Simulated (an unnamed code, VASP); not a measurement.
# Two plane-wave programs on Al5GaN6

INCAR

```
SYSTEM = Al5GaN6
  PREC = Accurate
  ENCUT = 600
  EDIFF = 1E-7
  ISMEAR = 0
  SIGMA = 0.1
  LREAL = .False.
  LASPH = .True.
  NELM = 60
  ALGO = Normal
  ISIF = 3
  LWAVE = .False.
  LCHARG = .False.
  GGA = PE
  IBRION = 2
  NSW = 90
  EDIFFG = -0.04
```

The input KPOINTS:

```
regular mesh
0
Gamma
  4 4 4
  0 0 0
```

File POSCAR:

```
Al5GaN6
1.0
    2.3631182100     -7.0893546400      0.0000000000
    2.3631182100      7.0893546400      0.0000000000
    0.0000000000      0.0000000000      4.7262364200
Al Ga N
5 1 6
Direct
    0.3333333300      0.6666666700      0.0000000000
    0.8333333300      0.1666666700      0.5000000000
    0.6666666700      0.3333333300      0.0000000000
    0.1666666700      0.8333333300      0.5000000000
    0.0000000000      0.0000000000      0.0000000000
    0.5000000000      0.5000000000      0.5000000000
    0.6666666700      0.3333333300      0.5000000000
    0.1666666700      0.8333333300      0.0000000000
    0.0000000000      0.0000000000      0.5000000000
    0.5000000000      0.5000000000      0.0000000000
    0.3333333300      0.6666666700      0.5000000000
    0.8333333300      0.1666666700      0.0000000000
```

Input for the unnamed code:

```yaml
crystal:
  lattice:
    - [2.36311821, -7.08935464, 0.0]
    - [2.36311821, 7.08935464, 0.0]
    - [0.0, 0.0, 4.72623642]
  atoms:
    - { symbol: Al, position: [0.33333333, 0.66666667, 0.0] }
    - { symbol: Al, position: [0.83333333, 0.16666667, 0.5] }
    - { symbol: Al, position: [0.66666667, 0.33333333, 0.0] }
    - { symbol: Al, position: [0.16666667, 0.83333333, 0.5] }
    - { symbol: Al, position: [0.0, 0.0, 0.0] }
    - { symbol: Ga, position: [0.5, 0.5, 0.5] }
    - { symbol: "N", position: [0.66666667, 0.33333333, 0.5] }
    - { symbol: "N", position: [0.16666667, 0.83333333, 0.0] }
    - { symbol: "N", position: [0.0, 0.0, 0.5] }
    - { symbol: "N", position: [0.5, 0.5, 0.0] }
    - { symbol: "N", position: [0.33333333, 0.66666667, 0.5] }
    - { symbol: "N", position: [0.83333333, 0.16666667, 0.0] }
basis:
  ecutwfc: 420
kpoints:
  mp_grid: { grid: [4, 4, 4] }
hamiltonian:
  xc: pbe
scf:
  occupations: { method: gaussian, width: 0.1 }
  lower_state_search: "off"
output:
  forces: true
  stress: true
  eigenvalues: true
relax:
  adjacent_minimum: "off"
  f_tol: 0.04
  max_steps: 70
  cell: { stress_tol: 0.4 }
```

Alike in both runs: task relaxation of cell and atoms; functional PBE; k mesh 4 × 4 × 4; occupations gaussian, width 0.1 eV; no spin polarisation.

|  | VASP | unnamed code |
| --- | --- | --- |
| version | VASP 6.6.1 | unnamed code |
| potentials or method | VASP PAW PBE potentials, release 64 (Al, Ga_d, N) | scalar-relativistic, plane waves, PAW |
| plane-wave cutoff (eV) | 600 | 420 |
| valence electrons in the cell | 58 | 58 |

The unnamed code gave:

| Property | Result |
| --- | --- |
| gap on the k mesh at the Fermi level, each at its own relaxed structure (eV) | 2.79 |
| relaxed volume (Å³/atom) | 8.66 |
| relaxed length of the cell vector where the two differ most in proportion (Å) | 6.494 |

Q: Which values does VASP return?

A: gap on the k mesh at the Fermi level, each at its own relaxed structure (eV): 2.76; relaxed volume (Å³/atom): 8.66; relaxed length of the cell vector where the two differ most in proportion (Å): 6.494.

Noted on VASP's run: the volume moved by over 15 %.

How long it took:

|  | unnamed code | VASP |
| --- | --- | --- |
| wall time | 83 s | not given |
| run on | 1 thread | 1 core |
| processor | Arm Neoverse V1 | AMD EPYC 9R45 (Zen 5) |
| launch command | `dft run input.yaml --threads 1 --pin off --max-ram 2560MiB --backend cpu --events-out ev --progress --plain --runs-dir out` | `mpirun -np 1 vasp_std > vasp.out` |

Each time is that of a single run on a host shared with other jobs, which can slow it. The unnamed code's time covers its whole relaxation, of 9 steps. The unnamed code was a development build.
